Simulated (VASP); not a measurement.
# GaN in VASP: single point with PBEsol+D4

Aim: the single point of GaN with PBEsol+D4.

Everything below comes from runs of VASP 6.6.1. Logs are shortened: lines on timing, memory, paths and dates and some standing lists are left out, and cuts for length are marked.

### Step 1. The cell of the first run

The cell holds a slab with vacuum, 2 atoms: a = 3.154 Å, b = 3.154 Å, c = 21.340 Å, α = 90.00°, β = 90.00°, γ = 120.00°.

### Step 2. Single point, PBEsol+D4

Contents of INCAR:

```
PREC = Accurate ; ENCUT = 520
EDIFF = 1E-6 ; ISMEAR = 0
SIGMA = 0.04 ; LREAL = F
LASPH = T ; NELM = 120
ALGO = Normal ; ISIF = 2
LWAVE = F ; LCHARG = F
LDIPOL = T ; IDIPOL = 3
DIPOL = 0.5 0.5 0.642 ; GGA = PS
IVDW = 13 ; NBANDS = 16
GGA_COMPAT = F ; NELMDL = -8
```

Contents of KPOINTS:

```
Automatic mesh
0
Gamma
  12 12 1
```

Contents of POSCAR:

```
GaN
1.0
    3.1541832381      0.0000000000      0.0000000000
   -1.5770916191      2.7316028124      0.0000000000
    0.0000000000      0.0000000000     21.3400000000
Ga N
1 1
Direct
    0.3333333333      0.6666666667      0.6413124317
    0.0000000000      0.0000000000      0.6425948492
```

Potentials or basis: VASP PAW PBE potentials, release 64 (Ga_d, N).

On the command line:

```bash
> cat potpaw_PBE.64/Ga_d/POTCAR potpaw_PBE.64/N/POTCAR > POTCAR
> mpirun -np 1 vasp_std > vasp.out
```

OUTCAR:

```text
PREC = Accurate
   ENCUT = 520
   EDIFF = 1E-6
   ISMEAR = 0
   LREAL = F
   LASPH = T
   NELM = 120
   ISIF = 2
   GGA = PS
   IVDW = 13
   NELMDL = -8

 ion  position               nearest neighbor table
   1  0.333  0.667  0.641-   2 1.82   2 1.82   2 1.82
   2  0.000  0.000  0.643-   1 1.82   1 1.82   1 1.82

  LATTYP: Found a hexagonal cell.
 ALAT       =     3.1541832381
 C/A-ratio  =     6.7656183516

  Lattice vectors:

 A1 = (   3.1541832381,   0.0000000000,   0.0000000000)
 A2 = (  -1.5770916191,   2.7316028124,   0.0000000000)
 A3 = (   0.0000000000,   0.0000000000,  21.3400000000)

Analysis of symmetry for initial positions (statically):
=====================================================================
 Subroutine PRICEL returns:
 Original cell was already a primitive cell.

 Routine SETGRP: Setting up the symmetry group for a
 hexagonal supercell.

 Subroutine GETGRP returns: Found  6 space group operations
 (whereof  6 operations were pure point group operations)
 out of a pool of 24 trial point group operations.

The static configuration has the point symmetry C_3v.

Analysis of symmetry for dynamics (positions and initial velocities):
=====================================================================
 Subroutine PRICEL returns:
 Original cell was already a primitive cell.

 Routine SETGRP: Setting up the symmetry group for a
 hexagonal supercell.

 Subroutine GETGRP returns: Found  6 space group operations
 (whereof  6 operations were pure point group operations)
 out of a pool of 24 trial point group operations.

The dynamic configuration has the point symmetry C_3v.

 Subroutine INISYM returns: Found  6 space group operations
 (whereof  6 operations are pure point group operations),
 and found     1 'primitive' translations

----------------------------------------------------------------------------------------

                                     Primitive cell

  volume of cell :     183.8649

  direct lattice vectors                    reciprocal lattice vectors
     3.154183238  0.000000000  0.000000000     0.317039285  0.183042717  0.000000000
    -1.577091619  2.731602812  0.000000000     0.000000000  0.366085434  0.000000000
     0.000000000  0.000000000 21.340000000     0.000000000  0.000000000  0.046860356

  length of vectors
     3.154183238  3.154183238 21.340000000     0.366085434  0.366085434  0.046860356

  position of ions in fractional coordinates (direct lattice)
     0.333333333  0.666666667  0.641312432
     0.000000000  0.000000000  0.642594849

  ion indices of the primitive-cell ions
   primitive index   ion index
                 1           1
                 2           2

----------------------------------------------------------------------------------------

 KPOINTS: Automatic mesh

Automatic generation of k-mesh.
 Grid dimensions read from file:
 generate k-points for:   12   12    1

 Generating k-lattice:

  Cartesian coordinates                     Fractional coordinates (reciprocal lattice)
     0.026419940  0.015253560  0.000000000     0.083333333 -0.000000000  0.000000000
     0.000000000  0.030507119  0.000000000     0.000000000  0.083333333  0.000000000
     0.000000000  0.000000000  0.046860356     0.000000000  0.000000000  1.000000000

  Length of vectors
     0.030507119  0.030507119  0.046860356

  Shift w.r.t. Gamma in fractional coordinates (k-lattice)
     0.000000000  0.000000000  0.000000000

 Subroutine IBZKPT returns following result:
 ===========================================

 Found     19 irreducible k-points:

 Following reciprocal coordinates:
            Coordinates               Weight
  0.000000  0.000000  0.000000      1.000000
  0.083333  0.000000  0.000000      6.000000
  0.166667  0.000000  0.000000      6.000000
  0.250000 -0.000000  0.000000      6.000000
  0.333333  0.000000  0.000000      6.000000
  0.416667  0.000000  0.000000      6.000000
[... 11 lines left out ...]
  0.333333  0.250000  0.000000     12.000000
  0.333333  0.333333  0.000000      2.000000
   k-points           NKPTS =     19   k-points in BZ     NKDIM =     19   number of bands    NBANDS=     16
   number of dos      NEDOS =    301   number of ions     NIONS =      2
   total plane-waves  NPLWV =  92160
   dimension x,y,z NGX =    24 NGY =   24 NGZ =  160
   dimension x,y,z NGXF=    48 NGYF=   48 NGZF=  320
   ions per type =               1   1
   NGX,Y,Z   is equivalent  to a cutoff of  12.65, 12.65, 12.46 a.u.
   NGXF,Y,Z  is equivalent  to a cutoff of  25.30, 25.30, 24.93 a.u.
 SYSTEM =  unknown system
   PREC   = accura    normal or accurate (medium, high low for compatibility)
   ISTART =      0    job   : 0-new  1-cont  2-samecut
   ICHARG =      2    charge: 1-file 2-atom 10-const
   ISPIN  =      1    spin polarized calculation?
   LNONCOLLINEAR =      F non collinear calculations
   LSORBIT =      F    spin-orbit coupling
   LASPH  =      T    aspherical Exc in radial PAW
   ENCUT  =  520.0 eV  38.22 Ry    6.18 a.u.   5.86  5.86 39.68*2*pi/ulx,y,z
   NELM   =    120;   NELMIN=  2; NELMDL= -8     # of ELM steps
   EDIFF  = 0.1E-05   stopping-criterion for ELM
   LREAL  =      F    real-space projection
   EDIFFG = 0.1E-04   stopping-criterion for IOM
   NSW    =      0    number of steps for IOM
   IBRION =     -1    ionic relax: 0-MD 1-quasi-New 2-CG
   NFREE  =      0    steps in history (QN), initial steepest desc. (CG)
   ISIF   =      2    stress and relaxation
   ISYM   =      2    0-nonsym 1-usesym 2-fastsym
   POTIM  = 0.5000    time-step for ionic-motion
   TEBEG  =    0.0;   TEEND  =   0.0 temperature during run
   PSTRESS=    0.0 pullay stress
   NELECT =      18.0000    total number of electrons
   NUPDOWN=      -1.0000    fix difference up-down
   EMIN   =  10.00;   EMAX   =-10.00  energy-range for DOS
   EFERMI =   0.00;   METHOD = LEGACY
   ISMEAR =     0;   SIGMA  =   0.04  broadening in eV -4-tet -1-fermi 0-gaus
   EFERMI_NEDOS =   21; number of points for ismear=-14 and -15
   IALGO  =     38    algorithm
   IMIX   =      4    mixing-type and parameters
     AMIX     =   0.40;   BMIX     =  1.00
     AMIX_MAG =   1.60;   BMIX_MAG =  1.00
  volume/ion in A,a.u.               =      91.93       620.39
  Fermi-wavevector in a.u.,A,eV,Ry     =   0.754512  1.425821  7.745634  0.569288
  Thomas-Fermi vector in A             =   1.852196
   LORBIT       =      0    0 simple, 1 ext, 2 COOP (PROOUT), +10 PAW based schemes
   GGA     = PS    functional components
   LHFCALC =     F    Hartree Fock is set to
   AEXX    =    0.0000 exact exchange contribution
   IVDW    =    13    specifies the selected vdW correction
   LEPSILON=     F    determine dielectric tensor
   LRPA    =     F    only Hartree local field effects (RPA)
 non-spin polarized calculation
 Gauss-broadening in eV      SIGMA  =   0.04
  energy-cutoff  :      520.00
  volume of cell :      183.86
 maximum number of plane-waves:      4994
 NGX is ok and might be reduce to    24
   NGX = 11   NGY = 11   NGZ = 79

 dipolmoment           0.000000      0.000000     -0.000000 electrons x Angstroem

 number of electron      18.0000009 magnetization

 dipolmoment           0.000000      0.000000      0.007973 electrons x Angstroem

 Free energy of the ion-electron system (eV)
  ---------------------------------------------------
  ext. energy  EPLUGINS =         0.00000000
  ---------------------------------------------------
  free energy    TOTEN  =       -12.24638491 eV

  energy without entropy =      -12.24638491  energy(sigma->0) =      -12.24638491

 E-fermi :  -3.9061     XC(G=0):  -2.1020

 val. band max:       -4.1180277585   @ k =   0.3333   0.3333   0.0000
 cond. band min:      -1.6297940738   @ k =   0.0000   0.0000   0.0000
 fundamental gap:      2.4882336846
 Fermi energy:        -3.9061221155

 k-point     1 :       0.0000    0.0000    0.0000
  band No.  band energies     occupation
      1     -19.5879      2.00000
      2     -17.4063      2.00000
      3     -17.4063      2.00000
      4     -17.0757      2.00000
      5     -17.0757      2.00000
      6     -16.4296      2.00000
[... 8 lines left out ...]
     15       3.0438      0.00000
     16       3.3934      0.00000

 k-point     2 :       0.0833    0.0000    0.0000
  band No.  band energies     occupation
      1     -19.5274      2.00000
      2     -17.4082      2.00000
      3     -17.3833      2.00000
      4     -17.0862      2.00000
      5     -17.0772      2.00000
      6     -16.3955      2.00000
[... 8 lines left out ...]
     15       3.2065      0.00000
     16       3.4642      0.00000

 k-point     3 :       0.1667    0.0000    0.0000
  band No.  band energies     occupation
      1     -19.3654      2.00000
      2     -17.4053      2.00000
      3     -17.3195      2.00000
      4     -17.1143      2.00000
      5     -17.0812      2.00000
      6     -16.2872      2.00000
[... 8 lines left out ...]
     15       3.6463      0.00000
     16       3.6781      0.00000

 k-point     4 :       0.2500   -0.0000    0.0000
  band No.  band energies     occupation
      1     -19.1583      2.00000
      2     -17.3807      2.00000
      3     -17.2298      2.00000
      4     -17.1516      2.00000
      5     -17.0865      2.00000
      6     -16.0849      2.00000
[... 8 lines left out ...]
     15       4.0227      0.00000
     16       4.2167      0.00000
[... 229 lines left out ...]
 k-point    17 :       0.2500    0.2500    0.0000
  band No.  band energies     occupation
      1     -18.8086      2.00000
      2     -17.3405      2.00000
      3     -17.2005      2.00000
      4     -17.1214      2.00000
      5     -17.0584      2.00000
      6     -15.2194      2.00000
[... 8 lines left out ...]
     15       5.6866      0.00000
     16       5.7761      0.00000

 k-point    18 :       0.3333    0.2500    0.0000
  band No.  band energies     occupation
      1     -18.7555      2.00000
      2     -17.3236      2.00000
      3     -17.2050      2.00000
      4     -17.1313      2.00000
      5     -17.0459      2.00000
      6     -14.9357      2.00000
[... 8 lines left out ...]
     15       6.5787      0.00000
     16       6.6889      0.00000

 k-point    19 :       0.3333    0.3333    0.0000
  band No.  band energies     occupation
      1     -18.7333      2.00000
      2     -17.3244      2.00000
      3     -17.2019      2.00000
      4     -17.1396      2.00000
      5     -17.0461      2.00000
      6     -14.8167      2.00000
[... 8 lines left out ...]
     15       7.4066      0.00000
     16       7.7422      0.00000

------------------------ aborting loop because EDIFF is reached ----------------------------------------

 vacuum level on the upper side and lower side of the slab       (xc-potential included)        -0.031        -0.196

  DFT-D4 for vdW energy calculation

  Edisp (eV):   -0.15442

  FORCE on cell =-STRESS in cart. coord.  units (eV):
  Direction    XX          YY          ZZ          XY          YZ          ZX
  --------------------------------------------------------------------------------------
  -------------------------------------------------------------------------------------
  Total       0.73503     0.73503    -0.01937    -0.00000     0.00000    -0.00000
  in kB       6.40495     6.40495    -0.16883    -0.00000     0.00000    -0.00000
  external pressure =        4.21 kB  Pullay stress =        0.00 kB

 VOLUME and BASIS-vectors are now :
 -----------------------------------------------------------------------------
  energy-cutoff  :      520.00
  volume of cell :      183.86
      direct lattice vectors                 reciprocal lattice vectors
     3.154183238  0.000000000  0.000000000     0.317039285  0.183042717  0.000000000
    -1.577091619  2.731602812  0.000000000     0.000000000  0.366085434  0.000000000
     0.000000000  0.000000000 21.340000000     0.000000000  0.000000000  0.046860356

 POSITION                                       TOTAL-FORCE (eV/Angst)
 -----------------------------------------------------------------------------------
     -0.00000      1.82107     13.68561         0.000000      0.000000      0.101001
      0.00000      0.00000     13.71297        -0.000000     -0.000000     -0.101001
 -----------------------------------------------------------------------------------
    total drift:                               -0.000005      0.000004      0.000415

  FREE ENERGIE OF THE ION-ELECTRON SYSTEM (eV)
  ---------------------------------------------------
  free  energy   TOTEN  =       -12.4008038477 eV

  energy  without entropy=      -12.4008038477  energy(sigma->0) =      -12.40080385

 vacuum level on the upper side and lower side of the slab         1.199         1.031
```

Run time: 86 s. Hardware: 1 thread of Intel Xeon Platinum 8259CL at 2.50GHz (Skylake/Cascade Lake), shared host; peak memory 0.29 GiB.

Results:

| Item | Value |
| --- | --- |
| Free energy | -12.4008 eV |
| Largest force | 0.101 eV/Å |
| Band gap on the k mesh | 2.49 eV (least direct gap 2.67 eV) |
| Dispersion energy per atom | -0.077 eV |

Forces in eV/Å, atoms in the order of the input:
```
Ga   0.000  0.000  0.101
N    0.000  0.000 -0.101
```

Levels at points of the mesh, in eV from the valence-band top:
| k point | band 5 | band 6 | band 7 | band 8 | band 9 | band 10 | band 11 | band 12 | band 13 | band 14 |
| --- | --- | --- | --- | --- | --- | --- | --- | --- | --- | --- |
| (0.00, 0.00, 0.00) | -12.96 | -12.31 | -2.77 | -0.18 | -0.18 | 2.49 | 4.93 | 5.25 | 5.72 | 6.07 |
| (0.50, 0.00, 0.00) | -12.92 | -11.12 | -6.26 | -2.12 | -0.37 | 4.83 | 5.57 | 8.51 | 9.51 | 9.84 |

Caveat: the PAW data sets were made with another functional, which shifts forces and pressure a little.
